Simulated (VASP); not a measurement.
# Sn2O3 (Pn-3m) in VASP: further runs

The runs below take Sn2O3 through single point, with PBE.

Program: VASP 6.6.1. These are calculated values, not measurements. Logs are shortened: lines on timing, memory, paths and dates and some standing lists are left out, and cuts for length are marked.

### 1 The cell of the first run

It takes space group Pn-3m (No. 224, cubic). The conventional cell has a = 5.288 Å, b = 5.288 Å, c = 5.288 Å, α = 90.00°, β = 90.00°, γ = 90.00°. Sn (site symmetry -3m) has 6 O at 2.29 Å within 3.0 Å. O (site symmetry -42m) has 4 Sn at 2.29 Å and 4 O at 2.64 Å within 3.0 Å.

### 2 Single point, PBE

The input, INCAR:

```
PREC = Accurate
ENCUT = 520
EDIFF = 1E-6
ISMEAR = -1
SIGMA = 0.06122561905347299
LREAL = False
LASPH = True
NELM = 80
ALGO = Normal
ISIF = 2
LWAVE = False
LCHARG = False
GGA = PE
NBANDS = 57
```

The input, KPOINTS:

```
Automatic mesh
0
Gamma
  7 7 7
```

The input, POSCAR:

```
Sn2O3
1.0
    5.2883453657      0.0000000000      0.0000000000
    0.0000000000      5.2883453657      0.0000000000
    0.0000000000      0.0000000000      5.2883453657
Sn O
4 6
Direct
    0.2500000000      0.2500000000      0.2500000000
    0.7500000000      0.7500000000      0.2500000000
    0.7500000000      0.2500000000      0.7500000000
    0.2500000000      0.7500000000      0.7500000000
    0.5000000000      0.0000000000      0.0000000000
    0.0000000000      0.5000000000      0.0000000000
    0.0000000000      0.0000000000      0.5000000000
    0.5000000000      0.5000000000      0.0000000000
    0.5000000000      0.0000000000      0.5000000000
    0.0000000000      0.5000000000      0.5000000000
```

Potentials or basis: VASP PAW PBE potentials, release 64 (Sn_d, O).

Started as:

```sh
> cat potpaw_PBE.64/Sn_d/POTCAR potpaw_PBE.64/O/POTCAR > POTCAR
> mpirun -np 1 vasp_std > vasp.out
```

OUTCAR:

```text
PREC = Accurate
   ENCUT = 520
   EDIFF = 1E-6
   ISMEAR = -1
   LREAL = False
   LASPH = True
   NELM = 80
   ISIF = 2
   GGA = PE

 ion  position               nearest neighbor table
   1  0.250  0.250  0.250-   5 2.29   6 2.29   7 2.29   8 2.29   9 2.29  10 2.29   2 3.74   3 3.74
                             4 3.74   3 3.74   4 3.74   2 3.74   4 3.74   4 3.74   2 3.74   3 3.74
   2  0.750  0.750  0.250-   5 2.29   6 2.29   7 2.29   8 2.29   9 2.29  10 2.29   1 3.74   3 3.74
                             4 3.74   3 3.74   4 3.74   1 3.74   3 3.74   3 3.74   1 3.74   4 3.74
   3  0.750  0.250  0.750-   5 2.29   6 2.29   7 2.29   8 2.29   9 2.29  10 2.29   1 3.74   2 3.74
                             4 3.74   1 3.74   2 3.74   2 3.74   4 3.74   2 3.74   1 3.74   4 3.74
   4  0.250  0.750  0.750-   5 2.29   6 2.29   7 2.29   8 2.29   9 2.29  10 2.29   1 3.74   2 3.74
                             3 3.74   1 3.74   2 3.74   1 3.74   3 3.74   1 3.74   2 3.74   3 3.74
   5  0.500  0.000  0.000-   1 2.29   2 2.29   3 2.29   4 2.29
   6  0.000  0.500  0.000-   1 2.29   2 2.29   3 2.29   4 2.29
   7  0.000  0.000  0.500-   1 2.29   2 2.29   3 2.29   4 2.29
   8  0.500  0.500  0.000-   1 2.29   2 2.29   3 2.29   4 2.29
   9  0.500  0.000  0.500-   1 2.29   2 2.29   3 2.29   4 2.29
  10  0.000  0.500  0.500-   1 2.29   2 2.29   3 2.29   4 2.29

  LATTYP: Found a simple cubic cell.
 ALAT       =     5.2883453657

  Lattice vectors:

 A1 = (   5.2883453657,   0.0000000000,   0.0000000000)
 A2 = (   0.0000000000,   5.2883453657,   0.0000000000)
 A3 = (   0.0000000000,   0.0000000000,   5.2883453657)

Analysis of symmetry for initial positions (statically):
=====================================================================
 Subroutine PRICEL returns:
 Original cell was already a primitive cell.

 Routine SETGRP: Setting up the symmetry group for a
 simple cubic supercell.

 Subroutine GETGRP returns: Found 48 space group operations
 (whereof 24 operations were pure point group operations)
 out of a pool of 48 trial point group operations.

The static configuration has the point symmetry T_d .
 The point group associated with its full space group is O_h .

Analysis of symmetry for dynamics (positions and initial velocities):
=====================================================================
 Subroutine PRICEL returns:
 Original cell was already a primitive cell.

 Routine SETGRP: Setting up the symmetry group for a
 simple cubic supercell.

 Subroutine GETGRP returns: Found 48 space group operations
 (whereof 24 operations were pure point group operations)
 out of a pool of 48 trial point group operations.

The dynamic configuration has the point symmetry T_d .
 The point group associated with its full space group is O_h .

 Subroutine INISYM returns: Found 48 space group operations
 (whereof 24 operations are pure point group operations),
 and found     1 'primitive' translations

----------------------------------------------------------------------------------------

                                     Primitive cell

  volume of cell :     147.8970

  direct lattice vectors                    reciprocal lattice vectors
     5.288345366  0.000000000  0.000000000     0.189095063  0.000000000  0.000000000
     0.000000000  5.288345366  0.000000000     0.000000000  0.189095063  0.000000000
     0.000000000  0.000000000  5.288345366     0.000000000  0.000000000  0.189095063

  length of vectors
     5.288345366  5.288345366  5.288345366     0.189095063  0.189095063  0.189095063

  position of ions in fractional coordinates (direct lattice)
     0.250000000  0.250000000  0.250000000
     0.750000000  0.750000000  0.250000000
     0.750000000  0.250000000  0.750000000
     0.250000000  0.750000000  0.750000000
     0.500000000  0.000000000  0.000000000
     0.000000000  0.500000000  0.000000000
     0.000000000  0.000000000  0.500000000
     0.500000000  0.500000000  0.000000000
     0.500000000  0.000000000  0.500000000
     0.000000000  0.500000000  0.500000000

  ion indices of the primitive-cell ions
   primitive index   ion index
                 1           1
                 2           2
                 3           3
                 4           4
                 5           5
                 6           6
                 7           7
                 8           8
                 9           9
                10          10

----------------------------------------------------------------------------------------

 KPOINTS: Automatic mesh

Automatic generation of k-mesh.
 Grid dimensions read from file:
 generate k-points for:    7    7    7

 Generating k-lattice:

  Cartesian coordinates                     Fractional coordinates (reciprocal lattice)
     0.027013580  0.000000000  0.000000000     0.142857143  0.000000000  0.000000000
     0.000000000  0.027013580  0.000000000     0.000000000  0.142857143  0.000000000
     0.000000000  0.000000000  0.027013580     0.000000000  0.000000000  0.142857143

  Length of vectors
     0.027013580  0.027013580  0.027013580

  Shift w.r.t. Gamma in fractional coordinates (k-lattice)
     0.000000000  0.000000000  0.000000000

 Subroutine IBZKPT returns following result:
 ===========================================

 Found     20 irreducible k-points:

 Following reciprocal coordinates:
            Coordinates               Weight
  0.000000  0.000000  0.000000      1.000000
  0.142857  0.000000  0.000000      6.000000
  0.285714  0.000000  0.000000      6.000000
  0.428571  0.000000  0.000000      6.000000
  0.142857  0.142857  0.000000     12.000000
  0.285714  0.142857  0.000000     24.000000
[... 12 lines left out ...]
  0.428571  0.428571  0.285714     24.000000
  0.428571  0.428571  0.428571      8.000000
   k-points           NKPTS =     20   k-points in BZ     NKDIM =     20   number of bands    NBANDS=     57
   number of dos      NEDOS =    301   number of ions     NIONS =     10
   total plane-waves  NPLWV =  64000
   dimension x,y,z NGX =    40 NGY =   40 NGZ =   40
   dimension x,y,z NGXF=    80 NGYF=   80 NGZF=   80
   ions per type =               4   6
   NGX,Y,Z   is equivalent  to a cutoff of  12.57, 12.57, 12.57 a.u.
   NGXF,Y,Z  is equivalent  to a cutoff of  25.15, 25.15, 25.15 a.u.
 SYSTEM =  unknown system
   PREC   = accura    normal or accurate (medium, high low for compatibility)
   ISTART =      0    job   : 0-new  1-cont  2-samecut
   ICHARG =      2    charge: 1-file 2-atom 10-const
   ISPIN  =      1    spin polarized calculation?
   LNONCOLLINEAR =      F non collinear calculations
   LSORBIT =      F    spin-orbit coupling
   LASPH  =      T    aspherical Exc in radial PAW
   ENCUT  =  520.0 eV  38.22 Ry    6.18 a.u.   9.83  9.83  9.83*2*pi/ulx,y,z
   NELM   =     80;   NELMIN=  2; NELMDL= -5     # of ELM steps
   EDIFF  = 0.1E-05   stopping-criterion for ELM
   LREAL  =      F    real-space projection
   EDIFFG = 0.1E-04   stopping-criterion for IOM
   NSW    =      0    number of steps for IOM
   IBRION =     -1    ionic relax: 0-MD 1-quasi-New 2-CG
   NFREE  =      0    steps in history (QN), initial steepest desc. (CG)
   ISIF   =      2    stress and relaxation
   ISYM   =      2    0-nonsym 1-usesym 2-fastsym
   POTIM  = 0.5000    time-step for ionic-motion
   TEBEG  =    0.0;   TEEND  =   0.0 temperature during run
   PSTRESS=    0.0 pullay stress
   NELECT =      92.0000    total number of electrons
   NUPDOWN=      -1.0000    fix difference up-down
   EMIN   =  10.00;   EMAX   =-10.00  energy-range for DOS
   EFERMI =   0.00;   METHOD = LEGACY
   ISMEAR =    -1;   SIGMA  =   0.06  broadening in eV -4-tet -1-fermi 0-gaus
   EFERMI_NEDOS =   21; number of points for ismear=-14 and -15
   IALGO  =     38    algorithm
   IMIX   =      4    mixing-type and parameters
     AMIX     =   0.40;   BMIX     =  1.00
     AMIX_MAG =   1.60;   BMIX_MAG =  1.00
  volume/ion in A,a.u.               =      14.79        99.81
  Fermi-wavevector in a.u.,A,eV,Ry     =   1.397497  2.640887 26.572159  1.952999
  Thomas-Fermi vector in A             =   2.520748
   LORBIT       =      0    0 simple, 1 ext, 2 COOP (PROOUT), +10 PAW based schemes
   GGA     = PE    functional components
   LHFCALC =     F    Hartree Fock is set to
   AEXX    =    0.0000 exact exchange contribution
   IVDW    =     0    specifies the selected vdW correction
   LEPSILON=     F    determine dielectric tensor
   LRPA    =     F    only Hartree local field effects (RPA)
 non-spin polarized calculation
  energy-cutoff  :      520.00
  volume of cell :      147.90
 maximum number of plane-waves:      4000
 NGX is ok and might be reduce to    40

 number of electron      91.9999997 magnetization

 Free energy of the ion-electron system (eV)
  ---------------------------------------------------
  ext. energy  EPLUGINS =         0.00000000
  ---------------------------------------------------
  free energy    TOTEN  =       -54.90219631 eV

  energy without entropy =      -54.85995094  energy(sigma->0) =      -54.88107362

 E-fermi :   7.5935     XC(G=0): -10.6609

 val. band max:        7.5884044957   @ k =   0.4286   0.4286   0.2857
 cond. band min:       7.6214766422   @ k =   0.2857   0.2857   0.0000
 fundamental gap:      0.0330721465
 Fermi energy:         7.5935044464

 k-point     1 :       0.0000    0.0000    0.0000
  band No.  band energies     occupation
      1     -15.0248      2.00000
      2     -15.0248      2.00000
      3     -14.8630      2.00000
      4     -14.6815      2.00000
      5     -14.6815      2.00000
      6     -14.6815      2.00000
[... 49 lines left out ...]
     56      13.2798      0.00000
     57      13.2812      0.00000

 k-point     2 :       0.1429    0.0000    0.0000
  band No.  band energies     occupation
      1     -15.0068      2.00000
      2     -15.0068      2.00000
      3     -14.8518      2.00000
      4     -14.6922      2.00000
      5     -14.6780      2.00000
      6     -14.6780      2.00000
[... 1074 lines left out ...]
      1     -14.9448      2.00000
      2     -14.9448      2.00000
      3     -14.9416      2.00000
      4     -14.6808      2.00000
      5     -14.6801      2.00000
      6     -14.6801      2.00000
[... 49 lines left out ...]
     56      14.8811      0.00000
     57      14.9646      0.00000

------------------------ aborting loop because EDIFF is reached ----------------------------------------

  FORCE on cell =-STRESS in cart. coord.  units (eV):
  Direction    XX          YY          ZZ          XY          YZ          ZX
  --------------------------------------------------------------------------------------
  -------------------------------------------------------------------------------------
  Total       -1.6864539     -1.6864539     -1.6864539      0.0000000     -0.0000000     -0.0000000
  in kB      -18.2694560    -18.2694560    -18.2694560      0.0000000     -0.0000000     -0.0000000
  external PRESSURE =     -18.2694560 kB  Pullay stress =       0.0000000 kB

 VOLUME and BASIS-vectors are now :
 -----------------------------------------------------------------------------
  energy-cutoff  :      520.00
  volume of cell :      147.90
      direct lattice vectors                 reciprocal lattice vectors
     5.288345366  0.000000000  0.000000000     0.189095063  0.000000000  0.000000000
     0.000000000  5.288345366  0.000000000     0.000000000  0.189095063  0.000000000
     0.000000000  0.000000000  5.288345366     0.000000000  0.000000000  0.189095063

 POSITION                                       TOTAL-FORCE (eV/Angst)
 -----------------------------------------------------------------------------------
      1.32209      1.32209      1.32209         0.000000      0.000000     -0.000000
      3.96626      3.96626      1.32209         0.000000     -0.000000     -0.000000
      3.96626      1.32209      3.96626        -0.000000     -0.000000      0.000000
      1.32209      3.96626      3.96626         0.000000      0.000000     -0.000000
      2.64417      0.00000      0.00000         0.000000     -0.000000     -0.000000
      0.00000      2.64417      0.00000         0.000000     -0.000000      0.000000
      0.00000      0.00000      2.64417        -0.000000     -0.000000      0.000000
      2.64417      2.64417      0.00000         0.000000     -0.000000      0.000000
      2.64417      0.00000      2.64417         0.000000     -0.000000      0.000000
      0.00000      2.64417      2.64417         0.000000     -0.000000      0.000000
 -----------------------------------------------------------------------------------
    total drift:                               -0.000000      0.000000     -0.000000

  FREE ENERGIE OF THE ION-ELECTRON SYSTEM (eV)
  ---------------------------------------------------
  free  energy   TOTEN  =       -54.9021963059 eV

  energy  without entropy=      -54.8599509408  energy(sigma->0) =      -54.88107362
```

It took 1.7 min on 1 thread of Intel Xeon Platinum 8559C (Emerald Rapids), shared host; peak memory 0.29 GiB.

Results:

- Free energy: -54.9022 eV
- Pressure: -1.8 GPa
- Band gap on the k mesh: zero (bands 46 and 47 overlap by 0.05 eV)

Caveat: semilocal functionals underestimate gaps, and a narrow one can read as zero; spin-orbit coupling is left out, which moves the levels of the heavy elements.

(Continued in part 2 of 3.)

The gap in the log of VASP goes by the Fermi energy; the results here count the filled bands.